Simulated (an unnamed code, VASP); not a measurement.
## YSc2Pt2 in VASP and in the unnamed code

Contents of INCAR:

```
  ALGO = Normal
  EDIFF = 1E-6
  EDIFFG = -0.04
  ENCUT = 600
  GGA = PE
  IBRION = 2
  ISIF = 3
  ISMEAR = 0
  LASPH = True
  LCHARG = False
  LREAL = False
  LWAVE = False
  NELM = 100
  NSW = 90
  PREC = Accurate
  SIGMA = 0.1
```

The input KPOINTS:

```
k-points
0
Gamma
  6 6 2
```

POSCAR

```
YSc2Pt2
1.0
    3.4833583508      0.0000000000      0.0000000000
   -1.7416791754      3.0166768222      0.0000000000
    0.0000000000      0.0000000000      9.1074494249
Y Sc Pt
1 2 2
Direct
    0.0000000000      0.0000000000      0.0000000000
    0.3333333333      0.6666666667      0.1410000000
    0.6666666667      0.3333333333      0.8590000000
    0.3333333333      0.6666666667      0.6670000000
    0.6666666667      0.3333333333      0.3330000000
```

Input for the unnamed code:

```yaml
crystal:
  lattice:
    - [3.4833583508, 0.0, 0.0]
    - [-1.7416791754, 3.0166768222, 0.0]
    - [0.0, 0.0, 9.1074494249]
  atoms:
    - { symbol: "Y", position: [0.0, 0.0, 0.0] }
    - { symbol: Sc, position: [0.3333333333, 0.6666666667, 0.141] }
    - { symbol: Sc, position: [0.6666666667, 0.3333333333, 0.859] }
    - { symbol: Pt, position: [0.3333333333, 0.6666666667, 0.667] }
    - { symbol: Pt, position: [0.6666666667, 0.3333333333, 0.333] }
basis:
  ecutwfc: 420
kpoints:
  mp_grid: { grid: [6, 6, 2] }
hamiltonian:
  xc: pbe
scf:
  occupations: { method: gaussian, width: 0.1 }
  lower_state_search: "off"
output:
  forces: true
  stress: true
  eigenvalues: true
relax:
  adjacent_minimum: "off"
  f_tol: 0.04
  max_steps: 70
  cell: { stress_tol: 0.4 }
```

Alike in both runs: task relaxation of cell and atoms; functional PBE; k mesh 6 × 6 × 2; occupations gaussian, width 0.1 eV; no spin polarisation.

|  | VASP | unnamed code |
| --- | --- | --- |
| version | VASP 6.6.1 | unnamed code |
| potentials or method | VASP PAW PBE potentials, release 64 (Y_sv, Sc_sv, Pt), cutoff 600 eV | scalar-relativistic, plane waves, PAW |
| valence electrons in the cell | 53 | 69 |

|  | VASP | unnamed code | unnamed code less VASP |
| --- | --- | --- | --- |
| gap on the k mesh at the Fermi level, each at its own relaxed structure (eV) | none | none | - |
| relaxed volume (Å³/atom) | 22.10 | 24.86 | +2.757 |
| relaxed length of the cell vector where the two differ most in proportion (Å) | 5.658 | 11.047 | +5.3885 |

A gap of «none» marks a metal or a gap that the smearing closes. One of these differences is far larger than is usual between the two programs; its cause wasn't traced. VASP's potentials hold 53 valence electrons a cell and the unnamed code's 69, so a difference there can come from the potentials and not from the codes.

Spin-orbit coupling is off throughout. Noted on VASP's run: the volume moved by over 15 %.

Run times:

- unnamed code: 80 s of wall time on 1 thread of an Arm Neoverse V1, started by `dft run input.yaml --threads 1 --pin off --max-ram 2560MiB --backend cpu --events-out ev --progress --plain --runs-dir out`.

Each run was timed once on a shared host, so it is rough. The unnamed code's time covers its whole relaxation, of 17 steps. The unnamed code was a development build. These times show the scale of the cost.
